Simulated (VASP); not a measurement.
# Tc (P6_3/mmc) in VASP: single point with PBE

Aim: the single point of Tc with PBE.

Everything below comes from runs of VASP 6.6.1. Logs are shortened: lines on timing, memory, paths and dates and some standing lists are left out, and cuts for length are marked.

## (1) The cell of the first run

Symmetry: P6_3/mmc, No. 194, hexagonal system. The conventional cell has a = 2.735 Å, b = 2.735 Å, c = 4.372 Å, α = 90.00°, β = 90.00°, γ = 120.00°. Within 3.6 Å of Tc (site symmetry -6m2) lie 12 Tc at 2.70 to 2.73 Å.

## (2) Single point, PBE

The input, INCAR:

```
ALGO = Normal
EDIFF = 1E-6
ENCUT = 500
GGA = PE
GGA_COMPAT = F
ISIF = 2
ISMEAR = -1
LASPH = T
LCHARG = F
LREAL = F
LWAVE = F
NBANDS = 20
NELM = 120
PREC = Accurate
SIGMA = 0.1
```

The input, KPOINTS:

```
k-points
0
Gamma
  18 18 10
```

The input, POSCAR:

```
Tc
1.0
    2.7348736088      0.0000000000      0.0000000000
   -1.3674368044      2.3684700214      0.0000000000
    0.0000000000      0.0000000000      4.3717078685
Tc
2
Direct
    0.3333333333      0.6666666667      0.2500000000
    0.6666666667      0.3333333333      0.7500000000
```

Potentials or basis: VASP PAW PBE potentials, release 64 (Tc_pv).

Command:

```
cat potpaw_PBE.64/Tc_pv/POTCAR > POTCAR
mpirun -np 1 vasp_std > vasp.out
```

OUTCAR:

```text
EDIFF = 1E-6
   ENCUT = 500
   GGA = PE
   ISIF = 2
   ISMEAR = -1
   LASPH = T
   LREAL = F
   NELM = 120
   PREC = Accurate

 ion  position               nearest neighbor table
   1  0.333  0.667  0.250-   2 2.70   2 2.70   2 2.70   2 2.70   2 2.70   2 2.70
   2  0.667  0.333  0.750-   1 2.70   1 2.70   1 2.70   1 2.70   1 2.70   1 2.70

  LATTYP: Found a hexagonal cell.
 ALAT       =     2.7348736088
 C/A-ratio  =     1.5985045358

  Lattice vectors:

 A1 = (   2.7348736088,   0.0000000000,   0.0000000000)
 A2 = (  -1.3674368044,   2.3684700214,   0.0000000000)
 A3 = (   0.0000000000,   0.0000000000,   4.3717078685)

Analysis of symmetry for initial positions (statically):
=====================================================================
 Subroutine PRICEL returns:
 Original cell was already a primitive cell.

 Routine SETGRP: Setting up the symmetry group for a
 hexagonal supercell.

 Subroutine GETGRP returns: Found 24 space group operations
 (whereof 12 operations were pure point group operations)
 out of a pool of 24 trial point group operations.

The static configuration has the point symmetry D_3d.
 The point group associated with its full space group is D_6h.

Analysis of symmetry for dynamics (positions and initial velocities):
=====================================================================
 Subroutine PRICEL returns:
 Original cell was already a primitive cell.

 Routine SETGRP: Setting up the symmetry group for a
 hexagonal supercell.

 Subroutine GETGRP returns: Found 24 space group operations
 (whereof 12 operations were pure point group operations)
 out of a pool of 24 trial point group operations.

The dynamic configuration has the point symmetry D_3d.
 The point group associated with its full space group is D_6h.

 Subroutine INISYM returns: Found 24 space group operations
 (whereof 12 operations are pure point group operations),
 and found     1 'primitive' translations

----------------------------------------------------------------------------------------

                                     Primitive cell

  volume of cell :      28.3176

  direct lattice vectors                    reciprocal lattice vectors
     2.734873609  0.000000000  0.000000000     0.365647610  0.211106746  0.000000000
    -1.367436804  2.368470021  0.000000000     0.000000000  0.422213493  0.000000000
     0.000000000  0.000000000  4.371707868     0.000000000  0.000000000  0.228743555

  length of vectors
     2.734873609  2.734873609  4.371707868     0.422213493  0.422213493  0.228743555

  position of ions in fractional coordinates (direct lattice)
     0.333333333  0.666666667  0.250000000
     0.666666667  0.333333333  0.750000000

  ion indices of the primitive-cell ions
   primitive index   ion index
                 1           1
                 2           2

----------------------------------------------------------------------------------------

 KPOINTS: k-points

Automatic generation of k-mesh.
 Grid dimensions read from file:
 generate k-points for:   18   18   10

 Generating k-lattice:

  Cartesian coordinates                     Fractional coordinates (reciprocal lattice)
     0.020313756  0.011728153  0.000000000     0.055555556  0.000000000  0.000000000
     0.000000000  0.023456305  0.000000000     0.000000000  0.055555556  0.000000000
     0.000000000  0.000000000  0.022874356     0.000000000  0.000000000  0.100000000

  Length of vectors
     0.023456305  0.023456305  0.022874356

  Shift w.r.t. Gamma in fractional coordinates (k-lattice)
     0.000000000  0.000000000  0.000000000

 Subroutine IBZKPT returns following result:
 ===========================================

 Found    222 irreducible k-points:

 Following reciprocal coordinates:
            Coordinates               Weight
  0.000000  0.000000  0.000000      1.000000
  0.055556  0.000000  0.000000      6.000000
  0.111111  0.000000  0.000000      6.000000
  0.166667  0.000000  0.000000      6.000000
  0.222222 -0.000000  0.000000      6.000000
  0.277778  0.000000  0.000000      6.000000
[... 16 lines left out ...]
  0.333333  0.111111  0.000000     12.000000
  0.388889  0.111111  0.000000     12.000000
 [... further k-points ...]
   k-points           NKPTS =    222   k-points in BZ     NKDIM =    222   number of bands    NBANDS=     20
   number of dos      NEDOS =    301   number of ions     NIONS =      2
   total plane-waves  NPLWV =  12800
   dimension x,y,z NGX =    20 NGY =   20 NGZ =   32
   dimension x,y,z NGXF=    40 NGYF=   40 NGZF=   64
   ions per type =               2
   NGX,Y,Z   is equivalent  to a cutoff of  12.16, 12.16, 12.17 a.u.
   NGXF,Y,Z  is equivalent  to a cutoff of  24.31, 24.31, 24.34 a.u.
 SYSTEM =  unknown system
   PREC   = accura    normal or accurate (medium, high low for compatibility)
   ISTART =      0    job   : 0-new  1-cont  2-samecut
   ICHARG =      2    charge: 1-file 2-atom 10-const
   ISPIN  =      1    spin polarized calculation?
   LNONCOLLINEAR =      F non collinear calculations
   LSORBIT =      F    spin-orbit coupling
   LASPH  =      T    aspherical Exc in radial PAW
   ENCUT  =  500.0 eV  36.75 Ry    6.06 a.u.   4.99  4.99  7.97*2*pi/ulx,y,z
   NELM   =    120;   NELMIN=  2; NELMDL= -5     # of ELM steps
   EDIFF  = 0.1E-05   stopping-criterion for ELM
   LREAL  =      F    real-space projection
   EDIFFG = 0.1E-04   stopping-criterion for IOM
   NSW    =      0    number of steps for IOM
   IBRION =     -1    ionic relax: 0-MD 1-quasi-New 2-CG
   NFREE  =      0    steps in history (QN), initial steepest desc. (CG)
   ISIF   =      2    stress and relaxation
   ISYM   =      2    0-nonsym 1-usesym 2-fastsym
   POTIM  = 0.5000    time-step for ionic-motion
   TEBEG  =    0.0;   TEEND  =   0.0 temperature during run
   PSTRESS=    0.0 pullay stress
   NELECT =      26.0000    total number of electrons
   NUPDOWN=      -1.0000    fix difference up-down
   EMIN   =  10.00;   EMAX   =-10.00  energy-range for DOS
   EFERMI =   0.00;   METHOD = LEGACY
   ISMEAR =    -1;   SIGMA  =   0.10  broadening in eV -4-tet -1-fermi 0-gaus
   EFERMI_NEDOS =   21; number of points for ismear=-14 and -15
   IALGO  =     38    algorithm
   IMIX   =      4    mixing-type and parameters
     AMIX     =   0.40;   BMIX     =  1.00
     AMIX_MAG =   1.60;   BMIX_MAG =  1.00
  volume/ion in A,a.u.               =      14.16        95.55
  Fermi-wavevector in a.u.,A,eV,Ry     =   1.591160  3.006856 34.447096  2.531790
  Thomas-Fermi vector in A             =   2.689743
   LORBIT       =      0    0 simple, 1 ext, 2 COOP (PROOUT), +10 PAW based schemes
   GGA     = PE    functional components
   LHFCALC =     F    Hartree Fock is set to
   AEXX    =    0.0000 exact exchange contribution
   IVDW    =     0    specifies the selected vdW correction
   LEPSILON=     F    determine dielectric tensor
   LRPA    =     F    only Hartree local field effects (RPA)
 non-spin polarized calculation
  energy-cutoff  :      500.00
  volume of cell :       28.32
 maximum number of plane-waves:       744
 NGX is ok and might be reduce to    20

 number of electron      25.9999998 magnetization

 Free energy of the ion-electron system (eV)
  ---------------------------------------------------
  ext. energy  EPLUGINS =         0.00000000
  ---------------------------------------------------
  free energy    TOTEN  =       -20.72512496 eV

  energy without entropy =      -20.66035699  energy(sigma->0) =      -20.69274098

 E-fermi :  12.8291     XC(G=0): -13.8599

 val. band max:       12.8196329353   @ k =   0.3333   0.0000   0.5000
 cond. band min:      12.8328030906   @ k =   0.0000   0.0000   0.1000
 fundamental gap:      0.0131701553
 Fermi energy:        12.8291424047

 k-point     1 :       0.0000    0.0000    0.0000
  band No.  band energies     occupation
      1     -26.6482      2.00000
      2     -25.5077      2.00000
      3     -25.5077      2.00000
      4     -25.3122      2.00000
      5     -25.3122      2.00000
      6     -25.2619      2.00000
[... 12 lines left out ...]
     19      24.0804      0.00000
     20      27.1328      0.00000

 k-point     2 :       0.0556    0.0000    0.0000
  band No.  band energies     occupation
      1     -26.6352      2.00000
      2     -25.5371      2.00000
      3     -25.5173      2.00000
      4     -25.3427      2.00000
      5     -25.3161      2.00000
      6     -25.2675      2.00000
[... 12 lines left out ...]
     19      24.0664      0.00000
     20      27.3717      0.00000

 k-point     3 :       0.1111    0.0000    0.0000
  band No.  band energies     occupation
      1     -26.5968      2.00000
      2     -25.6217      2.00000
      3     -25.5447      2.00000
      4     -25.4299      2.00000
      5     -25.3280      2.00000
      6     -25.2843      2.00000
[... 12 lines left out ...]
     19      24.0099      0.00000
     20      28.0169      0.00000

 k-point     4 :       0.1667    0.0000    0.0000
  band No.  band energies     occupation
      1     -26.5355      2.00000
      2     -25.7511      2.00000
      3     -25.5855      2.00000
      4     -25.5605      2.00000
      5     -25.3472      2.00000
      6     -25.3125      2.00000
[... 12 lines left out ...]
     19      23.8900      0.00000
     20      28.7346      0.00000

 k-point     5 :       0.2222   -0.0000    0.0000
  band No.  band energies     occupation
      1     -26.4550      2.00000
      2     -25.9095      2.00000
      3     -25.7159      2.00000
      4     -25.6338      2.00000
      5     -25.3718      2.00000
      6     -25.3523      2.00000
[... 12 lines left out ...]
     19      23.7141      0.00000
     20      28.4280      0.00000
[... 353 lines left out ...]
      6     -25.4207      2.00000
[... 12 lines left out ...]
     19      23.5758      0.00000
     20      26.8603      0.00000

 k-point    22 :       0.2778    0.1111    0.0000
  band No.  band energies     occupation
      1     -26.2307      2.00000
      2     -26.2173      2.00000
      3     -26.0553      2.00000
      4     -25.7544      2.00000
      5     -25.4910      2.00000
      6     -25.4811      2.00000
[... 12 lines left out ...]
     19      23.6715      0.00000
     20      25.1114      0.00000

 k-point    23 :       0.3333    0.1111    0.0000
  band No.  band energies     occupation
      1     -26.3358      2.00000
      2     -26.1378      2.00000
      3     -26.1342      2.00000
      4     -25.8116      2.00000
      5     -25.5461      2.00000
      6     -25.5185      2.00000
[... 12 lines left out ...]
     19      24.2305      0.00000
     20      24.8042      0.00000

 k-point    24 :       0.3889    0.1111    0.0000
  band No.  band energies     occupation
      1     -26.4127      2.00000
      2     -26.1914      2.00000
      3     -26.0559      2.00000
      4     -25.8484      2.00000
      5     -25.6036      2.00000
      6     -25.5363      2.00000
[... 12 lines left out ...]
     19      24.5009      0.00000
     20      25.1687      0.00000

 [... further k-points ...]

------------------------ aborting loop because EDIFF is reached ----------------------------------------

  FORCE on cell =-STRESS in cart. coord.  units (eV):
  Direction    XX          YY          ZZ          XY          YZ          ZX
  --------------------------------------------------------------------------------------
  -------------------------------------------------------------------------------------
  Total        0.9669091      0.9669091      0.9736891      0.0000000      0.0000000     -0.0000000
  in kB       54.7066261     54.7066261     55.0902335      0.0000000      0.0000000     -0.0000000
  external PRESSURE =      54.8344952 kB  Pullay stress =       0.0000000 kB

 VOLUME and BASIS-vectors are now :
 -----------------------------------------------------------------------------
  energy-cutoff  :      500.00
  volume of cell :       28.32
      direct lattice vectors                 reciprocal lattice vectors
     2.734873609  0.000000000  0.000000000     0.365647610  0.211106746  0.000000000
    -1.367436804  2.368470021  0.000000000     0.000000000  0.422213493  0.000000000
     0.000000000  0.000000000  4.371707868     0.000000000  0.000000000  0.228743555

 POSITION                                       TOTAL-FORCE (eV/Angst)
 -----------------------------------------------------------------------------------
     -0.00000      1.57898      1.09293         0.000000      0.000000      0.000000
      1.36744      0.78949      3.27878        -0.000000     -0.000000      0.000000
 -----------------------------------------------------------------------------------
    total drift:                                0.000000     -0.000000      0.000000

  FREE ENERGIE OF THE ION-ELECTRON SYSTEM (eV)
  ---------------------------------------------------
  free  energy   TOTEN  =       -20.7251249600 eV

  energy  without entropy=      -20.6603569936  energy(sigma->0) =      -20.69274098
```

It took 75 s on 1 thread of Intel Xeon (Emerald Rapids), shared host; peak memory 0.21 GiB.

Results:

```
Free energy            : -20.7251 eV
Pressure               : 5.5 GPa
Band gap on the k mesh : zero (bands 13 and 14 overlap by 3.46 eV)
```

Levels at points of the mesh, in eV from the Fermi level:
| k point | band 10 | band 11 | band 12 | band 13 | band 14 | band 15 | band 16 | band 17 |
| --- | --- | --- | --- | --- | --- | --- | --- | --- |
| (0.00, 0.00, 0.00) | -1.58 | -1.47 | -0.84 | -0.84 | -0.15 | -0.15 | 1.75 | 2.57 |
| (0.50, 0.00, 0.00) | -1.95 | -1.13 | -0.93 | -0.48 | 2.95 | 3.39 | 3.39 | 5.38 |
| (0.00, 0.00, 0.50) | -1.88 | -1.72 | -1.72 | -1.72 | -1.72 | 1.89 | 1.89 | 1.89 |
| (0.50, 0.00, 0.50) | -3.73 | 0.12 | 0.12 | 1.45 | 1.45 | 3.22 | 3.22 | 4.43 |

Caveat: the cell stands under pressure.
